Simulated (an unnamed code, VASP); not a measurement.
# YbSe2 in VASP and in the unnamed code

```
Yb Se
1.0
     0.00000    3.40860    3.40860
     3.40860    0.00000    3.40860
     3.40860    3.40860    0.00000
Yb Se
1 2
Cartesian
  0.0000 0.0000 0.0000
  1.7043 1.7043 1.7043
  5.1129 5.1129 5.1129
```

Alike in both runs: task single point; functional PBE; k mesh 10 × 10 × 10; occupations gaussian, width 0.05 eV; collinear spin.

|  | VASP | unnamed code |
| --- | --- | --- |
| version | VASP 6.6.1 | unnamed code |
| potentials or method | VASP PAW PBE potentials, release 64 (Yb, Se) | scalar-relativistic, plane waves, PAW |
| plane-wave cutoff (eV) | 520 | 420 |
| valence electrons in the cell | 36 | 56 |

|  | VASP | unnamed code | unnamed code less VASP |
| --- | --- | --- | --- |
| gap on the k mesh at the Fermi level (eV) | none | none | - |
| pressure (GPa) | -0.3 | 0.0 | +0.31 |
| net moment per atom (μB) | 0.01 | 0.00 | -0.015 |

A gap of «none» marks a metal or a gap that the smearing closes. With one functional, cell and mesh, what is left measures potentials, basis and numerics. VASP's potentials hold 36 valence electrons a cell and the unnamed code's 56, so a difference there can come from the potentials and not from the codes. The unnamed code's warnings: given moment on shells, seeded moment not kept.

Spin-orbit coupling is off throughout.

Time and hardware:

|  | VASP | unnamed code |
| --- | --- | --- |
| wall time | not given | 25 s |
| run on | 1 core | 2 threads |
| processor | AMD EPYC 9R45 (Zen 5) | Arm Neoverse V1 |
| launch command | `mpirun -np 1 vasp_std > vasp.out` | `dft run input.yaml --threads 2 --pin off --max-ram 2662MiB --backend cpu --events-out ev --progress --plain --runs-dir out` |

Each time is that of a single run on a shared host, so it is rough. A time includes anything else that the run computed. The unnamed code was a development build.
